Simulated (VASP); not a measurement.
# Sn2Pb (P6/mmm) in VASP: single point with PBE

Aim: the single point of Sn2Pb with PBE.

All numbers are computed with VASP 6.6.1; they aren't measurements. Logs are shortened: lines on timing, memory, paths and dates and some standing lists are left out, and cuts for length are marked.

## (1) The cell of the first run

Symmetry: P6/mmm, No. 191, hexagonal system. Conventional cell: a = 3.274 Å, b = 3.274 Å, c = 9.690 Å, α = 90.00°, β = 90.00°, γ = 120.00°. Within 4.1 Å of Sn (site symmetry 6mm) lie 7 Sn at 3.14 to 3.27 Å and 1 Pb at 3.28 Å. Within 4.3 Å of Pb (site symmetry 6/mmm) lie 6 Pb at 3.27 Å and 2 Sn at 3.28 Å.

The cell was generated, and may not be a known phase.

## (2) Single point, PBE

INCAR

```
SYSTEM = Sn2Pb
ALGO = Normal
EDIFF = 1E-6
ENCUT = 500
GGA = PE
GGA_COMPAT = .False.
ISIF = 2
ISMEAR = 0
LASPH = .True.
LCHARG = .False.
LREAL = .False.
LWAVE = .False.
NBANDS = 28
NELM = 120
PREC = Accurate
SIGMA = 0.1
```

KPOINTS

```
k-points
0
Gamma
  6 6 2
  0 0 0
```

POSCAR

```
Sn2Pb
1.0
    3.2741964329      0.0000000000      0.0000000000
   -1.6370982164      2.8355372878      0.0000000000
    0.0000000000      0.0000000000      9.6895427664
Sn Pb
2 1
Direct
    0.0000000000      0.0000000000      0.3380227366
    0.0000000000      0.0000000000      0.6619772634
    0.0000000000      0.0000000000      0.0000000000
```

Potentials or basis: VASP PAW PBE potentials, release 64 (Sn_d, Pb_d).

On the command line:

```bash
> cat potpaw_PBE.64/Sn_d/POTCAR potpaw_PBE.64/Pb_d/POTCAR > POTCAR
> mpirun -np 1 vasp_std > vasp.out
```

OUTCAR:

```text
SYSTEM = Sn2Pb
   EDIFF = 1E-6
   ENCUT = 500
   GGA = PE
   ISIF = 2
   ISMEAR = 0
   LASPH = .True.
   LREAL = .False.
   NELM = 120
   PREC = Accurate

 ion  position               nearest neighbor table
   1  0.000  0.000  0.338-   2 3.14   3 3.28
   2  0.000  0.000  0.662-   1 3.14   3 3.28
   3  0.000  0.000  0.000-   1 3.28   2 3.28

  LATTYP: Found a hexagonal cell.
 ALAT       =     3.2741964329
 C/A-ratio  =     2.9593651343

  Lattice vectors:

 A1 = (   3.2741964329,   0.0000000000,   0.0000000000)
 A2 = (  -1.6370982164,   2.8355372878,   0.0000000000)
 A3 = (   0.0000000000,   0.0000000000,   9.6895427664)

Analysis of symmetry for initial positions (statically):
=====================================================================
 Subroutine PRICEL returns:
 Original cell was already a primitive cell.

 Routine SETGRP: Setting up the symmetry group for a
 hexagonal supercell.

 Subroutine GETGRP returns: Found 24 space group operations
 (whereof 24 operations were pure point group operations)
 out of a pool of 24 trial point group operations.

The static configuration has the point symmetry D_6h.

Analysis of symmetry for dynamics (positions and initial velocities):
=====================================================================
 Subroutine PRICEL returns:
 Original cell was already a primitive cell.

 Routine SETGRP: Setting up the symmetry group for a
 hexagonal supercell.

 Subroutine GETGRP returns: Found 24 space group operations
 (whereof 24 operations were pure point group operations)
 out of a pool of 24 trial point group operations.

The dynamic configuration has the point symmetry D_6h.

 Subroutine INISYM returns: Found 24 space group operations
 (whereof 24 operations are pure point group operations),
 and found     1 'primitive' translations

----------------------------------------------------------------------------------------

                                     Primitive cell

  volume of cell :      89.9587

  direct lattice vectors                    reciprocal lattice vectors
     3.274196433  0.000000000  0.000000000     0.305418450  0.176333424  0.000000000
    -1.637098216  2.835537288  0.000000000     0.000000000  0.352666849  0.000000000
     0.000000000  0.000000000  9.689542766     0.000000000  0.000000000  0.103204044

  length of vectors
     3.274196433  3.274196433  9.689542766     0.352666849  0.352666849  0.103204044

  position of ions in fractional coordinates (direct lattice)
     0.000000000  0.000000000  0.338022737
     0.000000000  0.000000000  0.661977263
     0.000000000  0.000000000  0.000000000

  ion indices of the primitive-cell ions
   primitive index   ion index
                 1           1
                 2           2
                 3           3

----------------------------------------------------------------------------------------

 KPOINTS: k-points

Automatic generation of k-mesh.
 Grid dimensions read from file:
 generate k-points for:    6    6    2

 Generating k-lattice:

  Cartesian coordinates                     Fractional coordinates (reciprocal lattice)
     0.050903075  0.029388904  0.000000000     0.166666667  0.000000000  0.000000000
     0.000000000  0.058777808  0.000000000     0.000000000  0.166666667  0.000000000
     0.000000000  0.000000000  0.051602022     0.000000000  0.000000000  0.500000000

  Length of vectors
     0.058777808  0.058777808  0.051602022

  Shift w.r.t. Gamma in fractional coordinates (k-lattice)
     0.000000000  0.000000000  0.000000000

 Subroutine IBZKPT returns following result:
 ===========================================

 Found     14 irreducible k-points:

 Following reciprocal coordinates:
            Coordinates               Weight
  0.000000  0.000000  0.000000      1.000000
  0.166667  0.000000  0.000000      6.000000
  0.333333  0.000000  0.000000      6.000000
  0.500000  0.000000  0.000000      3.000000
  0.166667  0.166667  0.000000      6.000000
  0.333333  0.166667  0.000000     12.000000
  0.333333  0.333333  0.000000      2.000000
  0.000000  0.000000  0.500000      1.000000
  0.166667  0.000000  0.500000      6.000000
  0.333333  0.000000  0.500000      6.000000
  0.500000  0.000000  0.500000      3.000000
  0.166667  0.166667  0.500000      6.000000
  0.333333  0.166667  0.500000     12.000000
  0.333333  0.333333  0.500000      2.000000
   k-points           NKPTS =     14   k-points in BZ     NKDIM =     14   number of bands    NBANDS=     28
   number of dos      NEDOS =    301   number of ions     NIONS =      3
   total plane-waves  NPLWV =  41472
   dimension x,y,z NGX =    24 NGY =   24 NGZ =   72
   dimension x,y,z NGXF=    48 NGYF=   48 NGZF=  144
   ions per type =               2   1
   NGX,Y,Z   is equivalent  to a cutoff of  12.19, 12.19, 12.35 a.u.
   NGXF,Y,Z  is equivalent  to a cutoff of  24.37, 24.37, 24.71 a.u.
 SYSTEM =  Sn2Pb
   PREC   = accura    normal or accurate (medium, high low for compatibility)
   ISTART =      0    job   : 0-new  1-cont  2-samecut
   ICHARG =      2    charge: 1-file 2-atom 10-const
   ISPIN  =      1    spin polarized calculation?
   LNONCOLLINEAR =      F non collinear calculations
   LSORBIT =      F    spin-orbit coupling
   LASPH  =      T    aspherical Exc in radial PAW
   ENCUT  =  500.0 eV  36.75 Ry    6.06 a.u.   5.97  5.97 17.67*2*pi/ulx,y,z
   NELM   =    120;   NELMIN=  2; NELMDL= -5     # of ELM steps
   EDIFF  = 0.1E-05   stopping-criterion for ELM
   LREAL  =      F    real-space projection
   EDIFFG = 0.1E-04   stopping-criterion for IOM
   NSW    =      0    number of steps for IOM
   IBRION =     -1    ionic relax: 0-MD 1-quasi-New 2-CG
   NFREE  =      0    steps in history (QN), initial steepest desc. (CG)
   ISIF   =      2    stress and relaxation
   ISYM   =      2    0-nonsym 1-usesym 2-fastsym
   POTIM  = 0.5000    time-step for ionic-motion
   TEBEG  =    0.0;   TEEND  =   0.0 temperature during run
   PSTRESS=    0.0 pullay stress
   NELECT =      42.0000    total number of electrons
   NUPDOWN=      -1.0000    fix difference up-down
   EMIN   =  10.00;   EMAX   =-10.00  energy-range for DOS
   EFERMI =   0.00;   METHOD = LEGACY
   ISMEAR =     0;   SIGMA  =   0.10  broadening in eV -4-tet -1-fermi 0-gaus
   EFERMI_NEDOS =   21; number of points for ismear=-14 and -15
   IALGO  =     38    algorithm
   IMIX   =      4    mixing-type and parameters
     AMIX     =   0.40;   BMIX     =  1.00
     AMIX_MAG =   1.60;   BMIX_MAG =  1.00
  volume/ion in A,a.u.               =      29.99       202.36
  Fermi-wavevector in a.u.,A,eV,Ry     =   1.270019  2.399987 21.945485  1.612948
  Thomas-Fermi vector in A             =   2.403029
   LORBIT       =      0    0 simple, 1 ext, 2 COOP (PROOUT), +10 PAW based schemes
   GGA     = PE    functional components
   LHFCALC =     F    Hartree Fock is set to
   AEXX    =    0.0000 exact exchange contribution
   IVDW    =     0    specifies the selected vdW correction
   LEPSILON=     F    determine dielectric tensor
   LRPA    =     F    only Hartree local field effects (RPA)
 non-spin polarized calculation
 Gauss-broadening in eV      SIGMA  =   0.10
  energy-cutoff  :      500.00
  volume of cell :       89.96
 maximum number of plane-waves:      2328
 NGX is ok and might be reduce to    24

 number of electron      42.0000003 magnetization

 Free energy of the ion-electron system (eV)
  ---------------------------------------------------
  ext. energy  EPLUGINS =         0.00000000
  ---------------------------------------------------
  free energy    TOTEN  =       -11.15743420 eV

  energy without entropy =      -11.14751741  energy(sigma->0) =      -11.15247581

 E-fermi :   7.3066     XC(G=0):  -9.9516

 val. band max:        7.0699777314   @ k =   0.3333   0.0000   0.0000
 cond. band min:       7.3297287988   @ k =   0.3333   0.0000   0.0000
 fundamental gap:      0.2597510673
 Fermi energy:         7.3066052720

 k-point     1 :       0.0000    0.0000    0.0000
  band No.  band energies     occupation
      1     -14.6325      2.00000
      2     -14.5513      2.00000
      3     -14.5513      2.00000
      4     -14.5460      2.00000
      5     -14.5460      2.00000
      6     -14.5053      2.00000
[... 20 lines left out ...]
     27      16.0892      0.00000
     28      16.0892      0.00000

 k-point     2 :       0.1667    0.0000    0.0000
  band No.  band energies     occupation
      1     -14.6133      2.00000
      2     -14.5580      2.00000
      3     -14.5521      2.00000
      4     -14.5068      2.00000
      5     -14.5020      2.00000
      6     -14.4744      2.00000
[... 20 lines left out ...]
     27      14.6422      0.00000
     28      15.1689      0.00000

 k-point     3 :       0.3333    0.0000    0.0000
  band No.  band energies     occupation
      1     -14.6215      2.00000
      2     -14.5892      2.00000
      3     -14.5228      2.00000
      4     -14.5085      2.00000
      5     -14.4721      2.00000
      6     -14.4666      2.00000
[... 20 lines left out ...]
     27      13.2542      0.00000
     28      13.6811      0.00000

 k-point     4 :       0.5000    0.0000    0.0000
  band No.  band energies     occupation
      1     -14.6348      2.00000
      2     -14.6053      2.00000
      3     -14.5467      2.00000
      4     -14.4924      2.00000
      5     -14.4783      2.00000
      6     -14.4723      2.00000
[... 268 lines left out ...]
     27      11.8167      0.00000
     28      14.0634      0.00000

 k-point    13 :       0.3333    0.1667    0.5000
  band No.  band energies     occupation
      1     -14.5834      2.00000
      2     -14.5545      2.00000
      3     -14.5344      2.00000
      4     -14.4978      2.00000
      5     -14.4848      2.00000
      6     -14.4817      2.00000
[... 20 lines left out ...]
     27      11.3224      0.00000
     28      11.3776      0.00000

 k-point    14 :       0.3333    0.3333    0.5000
  band No.  band energies     occupation
      1     -14.5172      2.00000
      2     -14.5172      2.00000
      3     -14.5167      2.00000
      4     -14.4686      2.00000
      5     -14.4686      2.00000
      6     -14.4685      2.00000
[... 20 lines left out ...]
     27      11.6266      0.00000
     28      12.3509      0.00000

------------------------ aborting loop because EDIFF is reached ----------------------------------------

  FORCE on cell =-STRESS in cart. coord.  units (eV):
  Direction    XX          YY          ZZ          XY          YZ          ZX
  --------------------------------------------------------------------------------------
  -------------------------------------------------------------------------------------
  Total        0.1017104      0.1017104      0.0975710      0.0000000      0.0000000     -0.0000000
  in kB        1.8114760      1.8114760      1.7377520      0.0000000      0.0000000     -0.0000000
  external PRESSURE =       1.7869013 kB  Pullay stress =       0.0000000 kB

 VOLUME and BASIS-vectors are now :
 -----------------------------------------------------------------------------
  energy-cutoff  :      500.00
  volume of cell :       89.96
      direct lattice vectors                 reciprocal lattice vectors
     3.274196433  0.000000000  0.000000000     0.305418450  0.176333424  0.000000000
    -1.637098216  2.835537288  0.000000000     0.000000000  0.352666849  0.000000000
     0.000000000  0.000000000  9.689542766     0.000000000  0.000000000  0.103204044

 POSITION                                       TOTAL-FORCE (eV/Angst)
 -----------------------------------------------------------------------------------
      0.00000      0.00000      3.27529         0.000000      0.000000     -0.022863
      0.00000      0.00000      6.41426         0.000000     -0.000000      0.022863
      0.00000      0.00000      0.00000        -0.000000      0.000000      0.000000
 -----------------------------------------------------------------------------------
    total drift:                                0.000000      0.000000      0.000000

  FREE ENERGIE OF THE ION-ELECTRON SYSTEM (eV)
  ---------------------------------------------------
  free  energy   TOTEN  =       -11.1574342046 eV

  energy  without entropy=      -11.1475174149  energy(sigma->0) =      -11.15247581
```

Run time: 27 s. Hardware: 1 thread of Intel Xeon 8481C, shared host; peak memory 0.2 GiB.

Results:

| Quantity | Value |
| --- | --- |
| Free energy | -11.1574 eV |
| Pressure | 0.2 GPa |
| Largest force | 0.023 eV/Å |
| Band gap on the k mesh | zero (bands 21 and 22 overlap by 5.93 eV) |

Forces in eV/Å, atoms in the order of the input:
```
Sn   0.000  0.000 -0.023
Sn   0.000  0.000  0.023
Pb   0.000  0.000  0.000
```

Levels at points of the mesh, in eV from the Fermi level:
| k point | band 18 | band 19 | band 20 | band 21 | band 22 | band 23 | band 24 | band 25 |
| --- | --- | --- | --- | --- | --- | --- | --- | --- |
| (0.00, 0.00, 0.00) | -9.37 | -3.08 | -2.81 | 3.81 | 6.76 | 6.76 | 7.45 | 8.15 |
| (0.50, 0.00, 0.00) | -5.40 | -4.53 | -3.20 | -3.19 | 0.24 | 0.72 | 3.20 | 4.11 |
| (0.00, 0.00, 0.50) | -8.75 | -4.76 | 0.59 | 0.72 | 6.97 | 6.97 | 7.56 | 7.56 |
| (0.50, 0.00, 0.50) | -4.69 | -4.26 | -4.03 | -2.53 | -1.53 | 2.98 | 3.42 | 3.83 |

Caveat: the k points lie up to 0.37 Å⁻¹ apart, too coarse for converged energies and pressures of a metal; spin-orbit coupling is left out, which moves the levels of the heavy elements.

The gap in the log of VASP goes by the Fermi energy; the results here count the filled bands.